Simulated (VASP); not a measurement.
# NiO (P-6m2) in VASP: settings compared

NiO is run at these levels: HF, PBE; tasks: single point.

All numbers are computed with VASP 6.6.1; they aren't measurements. Logs are shortened: lines on timing, memory, paths and dates and some standing lists are left out, and cuts for length are marked.

## 1. The cell of the first run

Symmetry: P-6m2, No. 187, hexagonal system. The conventional cell has a = 2.901 Å, b = 2.901 Å, c = 2.720 Å, α = 90.00°, β = 90.00°, γ = 120.00°. Ni (site symmetry -6m2) has 6 O at 2.16 Å and 8 Ni at 2.72 to 2.90 Å within 3.0 Å. O (site symmetry -6m2) has 6 Ni at 2.16 Å and 8 O at 2.72 to 2.90 Å within 3.0 Å.

## 2. Single point, HF, collinear spin, ferromagnetic start

File POSCAR:

```
NiO
1.0
    2.9009182951     -0.0000000030      0.0000000000
   -1.4504591449      2.5122689394      0.0000000000
    0.0000000000      0.0000000000      2.7201464988
Ni O
1 1
Direct
    0.0000000000      0.0000000000      0.0000000000
    0.6666666667      0.3333333333      0.5000000000
```

File INCAR.step1:

```
ALGO = Normal ; EDIFF = 1E-5
ENCUT = 520 ; GGA = PE
ISIF = 2 ; ISMEAR = -1
ISPIN = 2 ; LASPH = T
LMAXMIX = 4 ; LORBIT = 11
LREAL = F ; LWAVE = T
MAGMOM = 1 0 ; NBANDS = 19
NELM = 150 ; PREC = Accurate
SIGMA = 0.05
```

File INCAR.step2:

```
AEXX = 1.0 ; AGGAC = 0.0
ALDAC = 0.0 ; ALGO = Normal
EDIFF = 1E-6 ; ENCUT = 520
GGA = PE ; ISIF = 2
ISMEAR = -1 ; ISPIN = 2
ISTART = 1 ; LASPH = T
LCHARG = T ; LELF = T
LHFCALC = T ; LMAXMIX = 4
LORBIT = 11 ; LREAL = F
LVHAR = T ; LWAVE = F
MAGMOM = 1 0 ; NBANDS = 19
NELM = 150 ; PREC = Accurate
PRECFOCK = Normal ; SIGMA = 0.05
```

File KPOINTS:

```
k-points
0
Gamma
  6 6 5
```

Potentials or basis: VASP PAW PBE potentials, release 64 (Ni, O).

Command:

```
cat potpaw_PBE.64/Ni/POTCAR potpaw_PBE.64/O/POTCAR > POTCAR
cp INCAR.step1 INCAR
mpirun -np 1 vasp_std > vasp.out
cp INCAR.step2 INCAR
mpirun -np 1 vasp_std > vasp.out
```

OUTCAR:

```text
AEXX = 1.0
   EDIFF = 1E-6
   ENCUT = 520
   GGA = PE
   ISIF = 2
   ISMEAR = -1
   ISPIN = 2
   ISTART = 1
   LASPH = T
   LHFCALC = T
   LORBIT = 11
   LREAL = F
   NELM = 150
   PREC = Accurate
   PRECFOCK = Normal

 ion  position               nearest neighbor table
   1  0.000  0.000  0.000-   2 2.16   2 2.16   2 2.16   2 2.16   2 2.16   2 2.16
   2  0.667  0.333  0.500-   1 2.16   1 2.16   1 2.16   1 2.16   1 2.16   1 2.16

  LATTYP: Found a hexagonal cell.
 ALAT       =     2.9009182951
 C/A-ratio  =     0.9376846302

  Lattice vectors:

 A1 = (   2.9009182951,  -0.0000000030,   0.0000000000)
 A2 = (  -1.4504591449,   2.5122689394,   0.0000000000)
 A3 = (   0.0000000000,   0.0000000000,   2.7201464988)

Analysis of symmetry for initial positions (statically):
=====================================================================
 Subroutine PRICEL returns:
 Original cell was already a primitive cell.

 Routine SETGRP: Setting up the symmetry group for a
 hexagonal supercell.

 Subroutine GETGRP returns: Found 12 space group operations
 (whereof 12 operations were pure point group operations)
 out of a pool of 24 trial point group operations.

The static configuration has the point symmetry D_3h.

Analysis of symmetry for dynamics (positions and initial velocities):
=====================================================================
 Subroutine PRICEL returns:
 Original cell was already a primitive cell.

 Routine SETGRP: Setting up the symmetry group for a
 hexagonal supercell.

 Subroutine GETGRP returns: Found 12 space group operations
 (whereof 12 operations were pure point group operations)
 out of a pool of 24 trial point group operations.

The dynamic configuration has the point symmetry D_3h.

Analysis of structural, dynamic, and magnetic symmetry:
=====================================================================
 Subroutine PRICEL returns:
 Original cell was already a primitive cell.

 Routine SETGRP: Setting up the symmetry group for a
 hexagonal supercell.

 Subroutine GETGRP returns: Found 12 space group operations
 (whereof 12 operations were pure point group operations)
 out of a pool of 24 trial point group operations.

The overall configuration has the point symmetry D_3h.

 Subroutine INISYM returns: Found 12 space group operations
 (whereof 12 operations are pure point group operations),
 and found     1 'primitive' translations

----------------------------------------------------------------------------------------

                                     Primitive cell

  volume of cell :      19.8241

  direct lattice vectors                    reciprocal lattice vectors
     2.900918295 -0.000000003  0.000000000     0.344718430  0.199023278  0.000000000
    -1.450459145  2.512268939  0.000000000     0.000000000  0.398046557  0.000000000
     0.000000000  0.000000000  2.720146499     0.000000000  0.000000000  0.367627258

  length of vectors
     2.900918295  2.900918295  2.720146499     0.398046557  0.398046557  0.367627258

  position of ions in fractional coordinates (direct lattice)
     0.000000000  0.000000000  0.000000000
     0.666666667  0.333333333  0.500000000

  ion indices of the primitive-cell ions
   primitive index   ion index
                 1           1
                 2           2

----------------------------------------------------------------------------------------

 KPOINTS: k-points

Automatic generation of k-mesh.
 Grid dimensions read from file:
 generate k-points for:    6    6    5

 Generating k-lattice:

  Cartesian coordinates                     Fractional coordinates (reciprocal lattice)
     0.057453072  0.033170546  0.000000000     0.166666667  0.000000000  0.000000000
     0.000000000  0.066341093  0.000000000     0.000000000  0.166666667  0.000000000
     0.000000000  0.000000000  0.073525452     0.000000000  0.000000000  0.200000000

  Length of vectors
     0.066341093  0.066341093  0.073525452

  Shift w.r.t. Gamma in fractional coordinates (k-lattice)
     0.000000000  0.000000000  0.000000000

 Subroutine IBZKPT returns following result:
 ===========================================

 Found     21 irreducible k-points:

 Following reciprocal coordinates:
            Coordinates               Weight
  0.000000  0.000000  0.000000      1.000000
  0.166667  0.000000  0.000000      6.000000
  0.333333  0.000000  0.000000      6.000000
  0.500000  0.000000  0.000000      3.000000
  0.166667  0.166667  0.000000      6.000000
  0.333333  0.166667  0.000000     12.000000
[... 13 lines left out ...]
  0.333333  0.166667  0.400000     24.000000
  0.333333  0.333333  0.400000      4.000000
   k-points           NKPTS =     21   k-points in BZ     NKDIM =    180   number of bands    NBANDS=     19
   number of dos      NEDOS =    301   number of ions     NIONS =      2
   total plane-waves  NPLWV =  11520
   dimension x,y,z NGX =    24 NGY =   24 NGZ =   20
   dimension x,y,z NGXF=    48 NGYF=   48 NGZF=   40
   ions per type =               1   1
   NGX,Y,Z   is equivalent  to a cutoff of  13.75, 13.75, 12.22 a.u.
   NGXF,Y,Z  is equivalent  to a cutoff of  27.51, 27.51, 24.45 a.u.
 SYSTEM =  unknown system
   PREC   = accura    normal or accurate (medium, high low for compatibility)
   ISTART =      1    job   : 0-new  1-cont  2-samecut
   ICHARG =      0    charge: 1-file 2-atom 10-const
   ISPIN  =      2    spin polarized calculation?
   LNONCOLLINEAR =      F non collinear calculations
   LSORBIT =      F    spin-orbit coupling
   LASPH  =      T    aspherical Exc in radial PAW
   ENCUT  =  520.0 eV  38.22 Ry    6.18 a.u.   5.39  5.39  5.06*2*pi/ulx,y,z
   NELM   =    150;   NELMIN=  2; NELMDL=  0     # of ELM steps
   EDIFF  = 0.1E-05   stopping-criterion for ELM
   LREAL  =      F    real-space projection
   EDIFFG = 0.1E-04   stopping-criterion for IOM
   NSW    =      0    number of steps for IOM
   IBRION =     -1    ionic relax: 0-MD 1-quasi-New 2-CG
   NFREE  =      0    steps in history (QN), initial steepest desc. (CG)
   ISIF   =      2    stress and relaxation
   ISYM   =      3    0-nonsym 1-usesym 2-fastsym
   POTIM  = 0.5000    time-step for ionic-motion
   TEBEG  =    0.0;   TEEND  =   0.0 temperature during run
   PSTRESS=    0.0 pullay stress
   NELECT =      16.0000    total number of electrons
   NUPDOWN=      -1.0000    fix difference up-down
   EMIN   =  10.00;   EMAX   =-10.00  energy-range for DOS
   EFERMI =   0.00;   METHOD = LEGACY
   ISMEAR =    -1;   SIGMA  =   0.05  broadening in eV -4-tet -1-fermi 0-gaus
   EFERMI_NEDOS =   21; number of points for ismear=-14 and -15
   IALGO  =     38    algorithm
   IMIX   =      1    mixing-type and parameters
     AMIX     =   0.40;   BMIX     =  1.00
     AMIX_MAG =   1.60;   BMIX_MAG =  1.00
  volume/ion in A,a.u.               =       9.91        66.89
  Fermi-wavevector in a.u.,A,eV,Ry     =   1.524229  2.880375 31.610057  2.323274
  Thomas-Fermi vector in A             =   2.632564
   LORBIT       =     11    0 simple, 1 ext, 2 COOP (PROOUT), +10 PAW based schemes
   GGA     = PE    functional components
   LHFCALC =     T    Hartree Fock is set to
   PRECFOCK=normal    Normal, Fast or Accurate (Low or Medium for compatibility)
   ENCUT4O =  -1.0   cutoff for four orbital integrals eV
   NKREDX  =     1    reduce k-point grid by
   NKREDY  =     1    reduce k-point grid by
   NKREDZ  =     1    reduce k-point grid by
   AEXX    =    1.0000 exact exchange contribution
   HFSCREEN=    0.0000 screening length (either q_TF or 0.3 A-1)
   HFSCREENC=   0.0000 screening length for correlation (either q_TF or 0.3 A-1)
   ENCUTFOCK=  -1.0 apply spherical cutoff to Coloumb kernel
   IVDW    =     0    specifies the selected vdW correction
   LEPSILON=     F    determine dielectric tensor
   LRPA    =     F    only Hartree local field effects (RPA)
 spin polarized calculation
  energy-cutoff  :      520.00
  volume of cell :       19.82
 maximum number of plane-waves:       550
 NGX is ok and might be reduce to    24

 number of electron      15.9999994 magnetization       2.0000028

 Free energy of the ion-electron system (eV)
  ---------------------------------------------------
  ext. energy  EPLUGINS =         0.00000000
  ---------------------------------------------------
  free energy    TOTEN  =       -33.95464811 eV

  energy without entropy =      -33.95464811  energy(sigma->0) =      -33.95464811

 E-fermi :   2.7455     XC(G=0):   0.0000

 val. band max:        1.7707563055   @ k =   0.0000   0.0000   0.0000
 cond. band min:      12.9180469523   @ k =   0.0000   0.0000   0.0000
 fundamental gap:     11.1472906468
 Fermi energy:         2.7455293591

 spin component 1

 k-point     1 :       0.0000    0.0000    0.0000
  band No.  band energies     occupation
      1     -23.3395      1.00000
      2      -8.5540      1.00000
      3      -8.5540      1.00000
      4      -8.4232      1.00000
      5      -7.1810      1.00000
      6      -7.1810      1.00000
[... 11 lines left out ...]
     18      45.8695      0.00000
     19      45.8722      0.00000

 k-point     2 :       0.1667    0.0000    0.0000
  band No.  band energies     occupation
      1     -23.0445      1.00000
      2      -8.7391      1.00000
      3      -8.5716      1.00000
      4      -8.3834      1.00000
      5      -7.2672      1.00000
      6      -6.9550      1.00000
[... 11 lines left out ...]
     18      44.9116      0.00000
     19      45.1345      0.00000

 k-point     3 :       0.3333    0.0000    0.0000
  band No.  band energies     occupation
      1     -22.4017      1.00000
      2      -9.0672      1.00000
      3      -8.6066      1.00000
      4      -8.4486      1.00000
      5      -7.3057      1.00000
      6      -6.4347      1.00000
[... 367 lines left out ...]
  band No.  band energies     occupation
      1     -21.4891      1.00000
      2      -9.7914      1.00000
      3      -8.7373      1.00000
      4      -7.6052      1.00000
      5      -6.9722      1.00000
      6      -6.2577      1.00000
[... 11 lines left out ...]
     18      47.7612      0.00000
     19      49.6996      0.00000

 k-point    21 :       0.3333    0.3333    0.4000
  band No.  band energies     occupation
      1     -21.3821      1.00000
      2     -10.0582      1.00000
      3      -8.5060      1.00000
      4      -7.1793      1.00000
      5      -7.1413      1.00000
      6      -6.4879      1.00000
[... 11 lines left out ...]
     18      46.6565      0.00000
     19      49.9207      0.00000
 Fermi energy:         2.7455293591

 spin component 2

 k-point     1 :       0.0000    0.0000    0.0000
  band No.  band energies     occupation
      1     -22.8368      1.00000
      2      -6.7778      1.00000
      3      -4.9807      1.00000
      4      -4.9807      1.00000
      5       0.1735      1.00000
      6       1.7708      1.00000
[... 11 lines left out ...]
     18      45.8782      0.00000
     19      46.1401      0.00000

 k-point     2 :       0.1667    0.0000    0.0000
  band No.  band energies     occupation
      1     -22.5246      1.00000
      2      -6.7378      1.00000
      3      -5.2084      1.00000
      4      -4.7073      1.00000
      5       0.1746      1.00000
      6       0.1908      1.00000
[... 11 lines left out ...]
     18      46.1657      0.00000
     19      46.2019      0.00000

 k-point     3 :       0.3333    0.0000    0.0000
  band No.  band energies     occupation
      1     -21.8396      1.00000
      2      -6.9494      1.00000
      3      -5.5001      1.00000
      4      -4.0353      1.00000
      5      -1.9921      1.00000
      6       0.2013      1.00000
[... 368 lines left out ...]
      1     -20.7186      1.00000
      2      -6.0373      1.00000
      3      -5.1590      1.00000
      4      -3.9250      1.00000
      5      -3.2238      1.00000
      6      -1.4228      1.00000
[... 11 lines left out ...]
     18      48.2262      0.00000
     19      50.4822      0.00000

 k-point    21 :       0.3333    0.3333    0.4000
  band No.  band energies     occupation
      1     -20.5848      1.00000
      2      -5.6883      1.00000
      3      -5.3235      1.00000
      4      -4.0775      1.00000
      5      -2.9478      1.00000
      6      -2.5382      1.00000
[... 11 lines left out ...]
     18      47.4537      0.00000
     19      49.7230      0.00000

------------------------ aborting loop because EDIFF is reached ----------------------------------------

  FORCE on cell =-STRESS in cart. coord.  units (eV):
  Direction    XX          YY          ZZ          XY          YZ          ZX
  --------------------------------------------------------------------------------------
  -------------------------------------------------------------------------------------
  Total        0.0511375      0.0511375      0.0754031      0.0000000     -0.0000000     -0.0000000
  in kB        4.1329146      4.1329146      6.0940509      0.0000000     -0.0000000     -0.0000000
  external PRESSURE =       4.7866267 kB  Pullay stress =       0.0000000 kB

 VOLUME and BASIS-vectors are now :
 -----------------------------------------------------------------------------
  energy-cutoff  :      520.00
  volume of cell :       19.82
      direct lattice vectors                 reciprocal lattice vectors
     2.900918295 -0.000000003  0.000000000     0.344718430  0.199023278  0.000000000
    -1.450459145  2.512268939  0.000000000     0.000000000  0.398046557  0.000000000
     0.000000000  0.000000000  2.720146499     0.000000000  0.000000000  0.367627258

 POSITION                                       TOTAL-FORCE (eV/Angst)
 -----------------------------------------------------------------------------------
      0.00000      0.00000      0.00000         0.000000     -0.000000      0.000000
      1.45046      0.83742      1.36007        -0.000000      0.000000      0.000000
 -----------------------------------------------------------------------------------
    total drift:                               -0.000000     -0.000002     -0.000000

  FREE ENERGIE OF THE ION-ELECTRON SYSTEM (eV)
  ---------------------------------------------------
  free  energy   TOTEN  =       -33.9546481052 eV

  energy  without entropy=      -33.9546481052  energy(sigma->0) =      -33.95464811

 total charge

# of ion       s       p       d       tot
------------------------------------------
    1        0.270   0.372   8.018   8.659
    2        1.562   3.606   0.000   5.168
--------------------------------------------------
tot          1.832   3.977   8.018  13.827

 magnetization (x)

# of ion       s       p       d       tot
------------------------------------------
    1       -0.003  -0.005   1.894   1.886
    2        0.015   0.093   0.000   0.108
--------------------------------------------------
tot          0.012   0.088   1.894   1.994
```

It took 1.6 h on 1 thread of Intel Xeon Platinum 8259CL at 2.50GHz (Skylake/Cascade Lake), shared host; peak memory 0.16 GiB.

What came out:

```yaml
Free_energy: -33.9546 eV
Pressure: 0.5 GPa
Band_gap_on_the_k_mesh: 11.15 eV
Net_moment: 2.00 μB per cell
Site_moments: Ni +1.89; O +0.11 μB
Valence_electrons_inside_the_program's_atomic_spheres: Ni 8.66; O 5.17
```

Caveat: the k points lie up to 0.46 Å⁻¹ apart; the PAW data sets were made with another functional, which shifts forces and pressure a little; a cell with one magnetic atom can't hold antiferromagnetic order, which such compounds often take.

[end of part 1 of 2]
